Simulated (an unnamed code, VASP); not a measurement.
# HfMoC2 in VASP and in the unnamed code

The input POSCAR:

```
HfMoC2
1.0
    3.1914230000      0.0000000000      0.0000000000
    0.0000000000      3.1914230000      0.0000000000
    0.0000000000      0.0000000000      4.4851640000
Hf Mo C
1 1 2
Direct
    0.0000000000      0.0000000000      0.0000000000
    0.5000000000      0.5000000000      0.5000000000
    0.5000000000      0.5000000000      0.0000000000
    0.0000000000      0.0000000000      0.5000000000
```

Contents of INCAR.step1:

```
ALGO = Normal
EDIFF = 1E-5
ENCUT = 520
GGA = PE
ISIF = 2
ISMEAR = -1
LASPH = True
LCHARG = False
LREAL = False
LWAVE = True
NBANDS = 24
NELM = 60
PREC = Accurate
SIGMA = 0.05
```

INCAR.step2

```
ALGO = Normal
EDIFF = 1E-6
ENCUT = 520
GGA = PE
HFSCREEN = 0.2079
ISIF = 2
ISMEAR = -1
ISTART = 1
LASPH = True
LCHARG = False
LHFCALC = True
LREAL = False
LWAVE = False
NBANDS = 24
NELM = 60
PREC = Accurate
PRECFOCK = Normal
SIGMA = 0.05
```

KPOINTS

```
k-points
0
Gamma
  5 5 4
```

input.yaml

```yaml
crystal:
  lattice:
    - [3.191423, 0.0, 0.0]
    - [0.0, 3.191423, 0.0]
    - [0.0, 0.0, 4.485164]
  atoms:
    - { symbol: Hf, position: [0.0, 0.0, 0.0] }
    - { symbol: Mo, position: [0.5, 0.5, 0.5] }
    - { symbol: C, position: [0.5, 0.5, 0.0] }
    - { symbol: C, position: [0.0, 0.0, 0.5] }
hamiltonian:
  xc: hse06
  pseudopotentials: { kind: paw }
kpoints:
  mp_grid: { grid: [5, 5, 4] }
  band_path:
    path:
      - [[0.0, 0.0, 0.0], [0.0, 0.5, 0.0], [0.5, 0.5, 0.0], [0.0, 0.0, 0.0], [0.0, 0.0, 0.5], [0.0, 0.5, 0.5], [0.5, 0.5, 0.5], [0.0, 0.0, 0.5]]
      - [[0.0, 0.5, 0.0], [0.0, 0.5, 0.5]]
      - [[0.5, 0.5, 0.0], [0.5, 0.5, 0.5]]
    npoints: 4
scf:
  occupations: { method: fermi_dirac, width: 0.05 }
  n_extra_bands: 10
output:
  forces: true
  stress: true
  eigenvalues: true
  fatbands: false
```

Alike in both runs: functional HSE06; k mesh 5 × 5 × 4; occupations fermi-dirac, width 0.05 eV; no spin polarisation.

|  | VASP | unnamed code |
| --- | --- | --- |
| version | VASP 6.6.1 | unnamed code |
| potentials or method | VASP PAW PBE potentials, release 64 (Hf_pv, Mo_sv, C) | unnamed-code PAW |
| plane-wave cutoff (eV) | 520 | 420 |
| valence electrons in the cell | 32 | 48 |
| task | single point | band structure |

|  | VASP | unnamed code | unnamed code less VASP |
| --- | --- | --- | --- |
| gap on the k mesh at the Fermi level (eV) | none | none | - |
| pressure (GPa) | -8.3 | -6.8 | +1.51 |
| traceless stress, the component that is largest in VASP (GPa) | 5.29 | 5.25 | -0.041 |

A gap of «none» marks a metal or a gap that the smearing closes. VASP's potentials hold 32 valence electrons a cell and the unnamed code's 48, so a difference there can come from the potentials and not from the codes.

The k mesh is coarse, so the values compare programs but aren't converged. Spin-orbit coupling is off throughout.

How long it took:

|  | VASP | unnamed code |
| --- | --- | --- |
| wall time | not given | 6.3 min |
| run on | 1 core | 2 threads |
| processor | Intel Xeon Platinum 8259CL (Skylake/Cascade Lake) | AMD EPYC 7R43 (Zen 3) |
| launch command | `mpirun -np 1 vasp_std > vasp.out` | `dft run input.yaml --threads 2 --pin off --max-ram 5632MiB --backend cpu --events-out ev --progress --plain --runs-dir out` |

Each run was timed once on a host shared with other jobs, which can slow it. A time includes anything else that the run computed. The unnamed code was a development build.
